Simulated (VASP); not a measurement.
# Si (I4_1/amd) in VASP: G0W0 quasiparticle levels with PBE

Aim: the G0W0 quasiparticle levels of Si with PBE.

Program: VASP 6.6.1. These are calculated values, not measurements. Logs are shortened: lines on timing, memory, paths and dates and some standing lists are left out, and cuts for length are marked.

**1. The cell of the first run**

Symmetry: I4_1/amd, No. 141, tetragonal system. Conventional cell: a = 3.850 Å, b = 3.850 Å, c = 5.499 Å, α = 90.00°, β = 90.00°, γ = 90.00°. Within 3.1 Å of Si (site symmetry -4m2) lie 4 Si at 2.37 Å.

**2. G0W0 quasiparticle levels, PBE**

File POSCAR:

```
Si
1.0
    0.0000000000      2.7221188956      2.7493400846
    2.7221188956      0.0000000000      2.7493400846
    2.7221188956      2.7221188956      0.0000000000
Si
2
Direct
    0.0000000000      0.0000000000      0.0000000000
    0.2500000000      0.2500000000      0.2500000000
```

File INCAR.step1:

```
SYSTEM = Si
PREC = Accurate
ENCUT = 500
EDIFF = 1E-8
ISMEAR = 0
SIGMA = 0.01
LREAL = .FALSE.
LASPH = .TRUE.
NELM = 100
ALGO = Normal
LWAVE = .TRUE.
LCHARG = .FALSE.
GGA = PE
```

File INCAR.step2:

```
SYSTEM = Si
PREC = Accurate
ENCUT = 500
EDIFF = 1E-8
ISMEAR = 0
SIGMA = 0.01
LREAL = .FALSE.
LASPH = .TRUE.
NELM = 1
ALGO = Exact
LWAVE = .TRUE.
LCHARG = .FALSE.
GGA = PE
NBANDS = 173
LOPTICS = .TRUE.
ISTART = 1
```

File INCAR.step3:

```
SYSTEM = Si
PREC = Accurate
ENCUT = 500
EDIFF = 1E-8
ISMEAR = 0
SIGMA = 0.01
LREAL = .FALSE.
LASPH = .TRUE.
ALGO = EVGW0
LWAVE = .FALSE.
LCHARG = .FALSE.
GGA = PE
NELMGW = 1
NBANDS = 173
ENCUTGW = 150.0
NOMEGA = 96
PRECFOCK = Fast
ISTART = 1
NBANDSGW = 12
OMEGAMAX = 20
```

File KPOINTS:

```
Automatic mesh
0
G
  4 4 4
  0 0 0
```

Potentials or basis: VASP PAW PBE potentials, release 64 (Si_GW).

The run is started by

```
$ cat potpaw_PBE.64/Si_GW/POTCAR > POTCAR
$ cp INCAR.step1 INCAR
$ mpirun -np 1 vasp_std > vasp.out
$ cp INCAR.step2 INCAR
$ mpirun -np 1 vasp_std > vasp.out
$ cp INCAR.step3 INCAR
$ mpirun -np 1 vasp_std > vasp.out
```

OUTCAR:

```text
SYSTEM = Si
   PREC = Accurate
   ENCUT = 500
   EDIFF = 1E-8
   ISMEAR = 0
   LREAL = .FALSE.
   LASPH = .TRUE.
   GGA = PE
   NELMGW = 1
   ENCUTGW = 150.0
   PRECFOCK = Fast
   ISTART = 1

 ion  position               nearest neighbor table
   1  0.000  0.000  0.000-   2 2.37   2 2.37   2 2.37   2 2.37
   2  0.250  0.250  0.250-   1 2.37   1 2.37   1 2.37   1 2.37

  LATTYP: Found a body centered tetragonal cell.
 ALAT       =     3.8496574605
 C/A-ratio  =     1.4283556980

  Lattice vectors:

 A1 = (  -2.7221188956,   0.0000000000,   2.7493400846)
 A2 = (   2.7221188956,   0.0000000000,   2.7493400846)
 A3 = (   0.0000000000,   2.7221188956,  -2.7493400846)

Analysis of symmetry for initial positions (statically):
=====================================================================
 Subroutine PRICEL returns:
 Original cell was already a primitive cell.

 Routine SETGRP: Setting up the symmetry group for a
 body centered tetragonal supercell.

 Subroutine GETGRP returns: Found 16 space group operations
 (whereof  8 operations were pure point group operations)
 out of a pool of 16 trial point group operations.

The static configuration has the point symmetry D_2d.
 The point group associated with its full space group is D_4h.

Analysis of symmetry for dynamics (positions and initial velocities):
=====================================================================
 Subroutine PRICEL returns:
 Original cell was already a primitive cell.

 Routine SETGRP: Setting up the symmetry group for a
 body centered tetragonal supercell.

 Subroutine GETGRP returns: Found 16 space group operations
 (whereof  8 operations were pure point group operations)
 out of a pool of 16 trial point group operations.

The dynamic configuration has the point symmetry D_2d.
 The point group associated with its full space group is D_4h.

 Subroutine INISYM returns: Found 16 space group operations
 (whereof  8 operations are pure point group operations),
 and found     1 'primitive' translations

----------------------------------------------------------------------------------------

                                     Primitive cell

  volume of cell :      40.7448

  direct lattice vectors                    reciprocal lattice vectors
     0.000000000  2.722118896  2.749340085    -0.183680441  0.183680441  0.181861823
     2.722118896  0.000000000  2.749340085     0.183680441 -0.183680441  0.181861823
     2.722118896  2.722118896  0.000000000     0.183680441  0.183680441 -0.181861823

  length of vectors
     3.868953629  3.868953629  3.849657461     0.317097354  0.317097354  0.317097354

  position of ions in fractional coordinates (direct lattice)
     0.000000000  0.000000000  0.000000000
     0.250000000  0.250000000  0.250000000

  ion indices of the primitive-cell ions
   primitive index   ion index
                 1           1
                 2           2

----------------------------------------------------------------------------------------

 KPOINTS: Automatic mesh

Automatic generation of k-mesh.
 Grid dimensions read from file:
 generate k-points for:    4    4    4

 Generating k-lattice:

  Cartesian coordinates                     Fractional coordinates (reciprocal lattice)
    -0.045920110  0.045920110  0.045465456     0.250000000  0.000000000  0.000000000
     0.045920110 -0.045920110  0.045465456     0.000000000  0.250000000  0.000000000
     0.045920110  0.045920110 -0.045465456    -0.000000000 -0.000000000  0.250000000

  Length of vectors
     0.079274338  0.079274338  0.079274338

  Shift w.r.t. Gamma in fractional coordinates (k-lattice)
     0.000000000  0.000000000  0.000000000

 Subroutine IBZKPT returns following result:
 ===========================================

 Found     13 irreducible k-points:

 Following reciprocal coordinates:
            Coordinates               Weight
  0.000000  0.000000  0.000000      1.000000
  0.250000  0.000000  0.000000      8.000000
  0.500000  0.000000  0.000000      4.000000
  0.250000  0.250000  0.000000      2.000000
  0.500000  0.250000  0.000000      8.000000
 -0.250000  0.250000  0.000000      4.000000
  0.500000  0.500000  0.000000      1.000000
  0.250000  0.000000  0.250000      4.000000
  0.500000  0.000000  0.250000     16.000000
 -0.250000 -0.000000  0.250000      8.000000
 -0.250000  0.500000  0.250000      4.000000
  0.500000  0.000000  0.500000      2.000000
 -0.250000  0.250000  0.500000      2.000000
   k-points           NKPTS =     13   k-points in BZ     NKDIM =     64   number of bands    NBANDS=    173
   number of dos      NEDOS =    301   number of ions     NIONS =      2
   total plane-waves  NPLWV =  21952
   dimension x,y,z NGX =    28 NGY =   28 NGZ =   28
   dimension x,y,z NGXF=    56 NGYF=   56 NGZF=   56
   ions per type =               2
   NGX,Y,Z   is equivalent  to a cutoff of  12.03, 12.03, 12.09 a.u.
   NGXF,Y,Z  is equivalent  to a cutoff of  24.06, 24.06, 24.18 a.u.
 SYSTEM =  Si
   PREC   = accura    normal or accurate (medium, high low for compatibility)
   ISTART =      1    job   : 0-new  1-cont  2-samecut
   ICHARG =      0    charge: 1-file 2-atom 10-const
   ISPIN  =      1    spin polarized calculation?
   LNONCOLLINEAR =      F non collinear calculations
   LSORBIT =      F    spin-orbit coupling
   LASPH  =      T    aspherical Exc in radial PAW
   ENCUT  =  500.0 eV  36.75 Ry    6.06 a.u.   7.05  7.05  7.02*2*pi/ulx,y,z
   NELM   =     60;   NELMIN=  2; NELMDL=  0     # of ELM steps
   EDIFF  = 0.1E-07   stopping-criterion for ELM
   LREAL  =      F    real-space projection
   EDIFFG = 0.1E-06   stopping-criterion for IOM
   NSW    =      0    number of steps for IOM
   IBRION =     -1    ionic relax: 0-MD 1-quasi-New 2-CG
   NFREE  =      0    steps in history (QN), initial steepest desc. (CG)
   ISIF   =      0    stress and relaxation
   ISYM   =      3    0-nonsym 1-usesym 2-fastsym
   POTIM  = 0.5000    time-step for ionic-motion
   TEBEG  =    0.0;   TEEND  =   0.0 temperature during run
   PSTRESS=    0.0 pullay stress
   NELECT =       8.0000    total number of electrons
   NUPDOWN=      -1.0000    fix difference up-down
   EMIN   =  10.00;   EMAX   =-10.00  energy-range for DOS
   EFERMI =   0.00;   METHOD = LEGACY
   ISMEAR =     0;   SIGMA  =   0.01  broadening in eV -4-tet -1-fermi 0-gaus
   EFERMI_NEDOS =   21; number of points for ismear=-14 and -15
   IALGO  =     38    algorithm
   IMIX   =      4    mixing-type and parameters
     AMIX     =   0.40;   BMIX     =  1.00
     AMIX_MAG =   1.60;   BMIX_MAG =  1.00
  volume/ion in A,a.u.               =      20.37       137.48
  Fermi-wavevector in a.u.,A,eV,Ry     =   0.951511  1.798096 12.318358  0.905374
  Thomas-Fermi vector in A             =   2.079988
   LORBIT       =      0    0 simple, 1 ext, 2 COOP (PROOUT), +10 PAW based schemes
   GGA     = PE    functional components
   LHFCALC =     T    Hartree Fock is set to
   PRECFOCK=fast      Normal, Fast or Accurate (Low or Medium for compatibility)
   ENCUT4O =  -1.0   cutoff for four orbital integrals eV
   NKREDX  =     1    reduce k-point grid by
   NKREDY  =     1    reduce k-point grid by
   NKREDZ  =     1    reduce k-point grid by
   AEXX    =    1.0000 exact exchange contribution
   HFSCREEN=    0.0000 screening length (either q_TF or 0.3 A-1)
   HFSCREENC=   0.0000 screening length for correlation (either q_TF or 0.3 A-1)
   ENCUTFOCK=  -1.0 apply spherical cutoff to Coloumb kernel
   IVDW    =     0    specifies the selected vdW correction
   LEPSILON=     F    determine dielectric tensor
   LRPA    =     F    only Hartree local field effects (RPA)
   LRPAFORCE           =     F    calculate RPA forces
   ENCUTGW             = 150.0    cutoff for response function in eV
   ENCUTGWSOFT         = 120.0    soft cutoff for Coulomb kernel in GW response function in eV
   ENCUTLF             =  -1.0    cutoff for local field effects
   NELMGW              =     1    number of iterations in solving QP/BSE equation
   NELMHF              =     1    number of iterations in the inner HF iteration
   NKREDLFX            =     1    NKREDLFY  =   1   NKREDLFZ  =   1
 non-spin polarized calculation
 Gauss-broadening in eV      SIGMA  =   0.01
  energy-cutoff  :      500.00
  volume of cell :       40.74
 maximum number of plane-waves:      1040
  NGX = 16; NGY = 16; NGZ = 16
   NGX = 15   NGY = 15   NGZ = 13
 maximum number of plane-waves:       182

 QP shifts <psi_nk| G(iteration)W_0 |psi_nk>: iteration 1
 for sc-GW calculations column KS-energies equals QP-energies in previous step
 and V_xc(KS)=  KS-energies - (<T + V_ion + V_H > + <T+V_H+V_ion>^1  + <V_x>^1)

 k-point   1 :       0.0000    0.0000    0.0000
  band No.  KS-energies  QP-energies   sigma(KS)   V_xc(KS)     V^pw_x(r,r')   Z            occupation Imag(sigma)

      1      -6.5136      -6.9717     -11.0847     -10.4202     -17.4242       0.6893       2.0000       1.1358
      2       5.2909       4.7511     -12.0962     -11.3845     -13.0035       0.7584       2.0000       0.0263
      3       5.3612       4.8209     -12.0790     -11.3677     -12.9708       0.7596       2.0000       0.0260
      4       5.3612       4.8209     -12.0790     -11.3677     -12.9708       0.7596       2.0000       0.0260
      5       7.8631       7.9619      -9.9300     -10.0609      -5.5478       0.7545       0.0000      -0.0680
      6       7.8631       7.9619      -9.9300     -10.0609      -5.5478       0.7545       0.0000      -0.0680
      7       7.8998       7.9964      -9.9267     -10.0548      -5.5365       0.7544       0.0000      -0.0681
      8       8.5000       8.7133     -10.7546     -11.0411      -5.8956       0.7446       0.0000      -0.0839
      9      12.9417      13.0846      -9.7546      -9.9463      -4.1785       0.7454       0.0000      -0.2057
     10      13.1206      13.2640      -9.7689      -9.9624      -4.1485       0.7407       0.0000      -0.2188
     11      13.2252      12.9566      -8.0126      -7.6639      -2.5692       0.7702       0.0000      -0.2788
     12      16.3240      16.1010      -8.5450      -8.2468      -2.2230       0.7478       0.0000      -0.5765

 k-point   2 :       0.2500    0.0000    0.0000
  band No.  KS-energies  QP-energies   sigma(KS)   V_xc(KS)     V^pw_x(r,r')   Z            occupation Imag(sigma)
[... 177 lines left out ...]
      1      -2.2593      -2.7280     -11.6393     -10.9585     -16.0261       0.6885       2.0000       0.4659
      2      -2.2593      -2.7280     -11.6393     -10.9585     -16.0261       0.6885       2.0000       0.4659
      3       1.5486       0.9667     -10.7869      -9.9937     -12.8681       0.7335       2.0000       0.0882
      4       1.5486       0.9667     -10.7869      -9.9937     -12.8681       0.7335       2.0000       0.0882
      5       9.5249       9.4815      -9.5678      -9.5106      -4.8565       0.7584       0.0000      -0.0996
      6       9.5249       9.4815      -9.5678      -9.5106      -4.8565       0.7584       0.0000      -0.0996
      7      10.1744      10.2772      -9.9343     -10.0727      -4.6835       0.7427       0.0000      -0.1420
      8      10.1744      10.2772      -9.9343     -10.0727      -4.6835       0.7427       0.0000      -0.1420
      9      15.9239      15.9722     -10.6018     -10.6684      -3.8580       0.7261       0.0000      -0.5460
     10      15.9239      15.9722     -10.6018     -10.6684      -3.8580       0.7261       0.0000      -0.5460
     11      18.3431      18.3984     -10.3267     -10.4013      -3.3693       0.7413       0.0000      -0.7401
     12      18.3431      18.3984     -10.3267     -10.4013      -3.3693       0.7413       0.0000      -0.7401
```

Run time: 5.4 min. Hardware: 1 thread of Intel Xeon 8259CL, shared host; peak memory 0.45 GiB.

What came out:

```
Quasiparticle gap                                   : 1.17 eV
Least direct quasiparticle gap                      : 3.14 eV
Band gap of the starting levels on the mesh         : 0.68 eV
Least direct gap of the starting levels on the mesh : 2.50 eV
```

Caveat: the k points lie up to 0.50 Å⁻¹ apart; bands, screening cutoff and mesh are small and nothing is extrapolated, so the quasiparticle values aren't converged.
